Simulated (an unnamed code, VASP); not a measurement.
**One calculation of ReP, two programs**

The input INCAR:

```
SYSTEM = ReP
PREC = Accurate ; ENCUT = 600
EDIFF = 1E-6 ; ISMEAR = 0
SIGMA = 0.05 ; LREAL = .False.
LASPH = .True. ; NELM = 120
ALGO = Normal ; ISIF = 2
LWAVE = .False. ; LCHARG = .True.
GGA = PE ; LELF = .True.
LVHAR = .True. ; NBANDS = 13
GGA_COMPAT = .False.
```

File KPOINTS:

```
Automatic mesh
0
Gamma
  8 8 8
  0 0 0
```

File POSCAR:

```
ReP
1.0
    0.0000000000      2.4820687889      2.4820687889
    2.4820687889      0.0000000000      2.4820687889
    2.4820687889      2.4820687889      0.0000000000
Re P
1 1
Direct
    0.5000000000      0.5000000000      0.5000000000
    0.0000000000      0.0000000000      0.0000000000
```

Input for the unnamed code:

```yaml
crystal:
  lattice:
    - [0.0, 2.4820687889, 2.4820687889]
    - [2.4820687889, 0.0, 2.4820687889]
    - [2.4820687889, 2.4820687889, 0.0]
  atoms:
    - { symbol: Re, position: [0.5, 0.5, 0.5] }
    - { symbol: P, position: [0.0, 0.0, 0.0] }
basis:
  ecutwfc: 420
  ecutrho_ratio: 4
kpoints:
  mp_grid: { grid: [8, 8, 8] }
hamiltonian:
  xc: pbe
scf:
  occupations: { method: gaussian, width: 0.05 }
output:
  forces: true
  stress: true
  eigenvalues: true
```

Alike in both runs: task single point; functional PBE; k mesh 8 × 8 × 8; occupations gaussian, width 0.05 eV; no spin polarisation.

```csv
,VASP,unnamed code
version,VASP 6.6.1,unnamed code
potentials or method,"VASP PAW PBE potentials, release 64 (Re, P)","scalar-relativistic, plane waves, PAW"
plane-wave cutoff (eV),600,420
valence electrons in the cell,12,20
```

The unnamed code gave:

- gap on the k mesh at the Fermi level (eV): none
- pressure (GPa): -6.3

Question: Which values does VASP return?

Answer: gap on the k mesh at the Fermi level (eV): none; pressure (GPa): -5.6.

A gap of «none» marks a metal or a gap that the smearing closes. VASP's potentials hold 12 valence electrons a cell and the unnamed code's 20, so a difference there can come from the potentials and not from the codes.

Neither program's run includes spin-orbit coupling.

Run times:

|  | unnamed code | VASP |
| --- | --- | --- |
| wall time | 0.58 s | not given |
| run on | 2 threads | 1 core |
| processor | Arm Neoverse V1 | Intel Xeon 8259CL |
| launch command | `dft run input.yaml --threads 2 --pin off --max-ram 2662MiB --backend cpu --events-out ev --progress --plain --runs-dir out` | `mpirun -np 1 vasp_std > vasp.out` |

Each time is that of a single run on a shared host, so it is rough. A time includes anything else that the run computed. The unnamed code was a development build. These times show the scale of the cost.
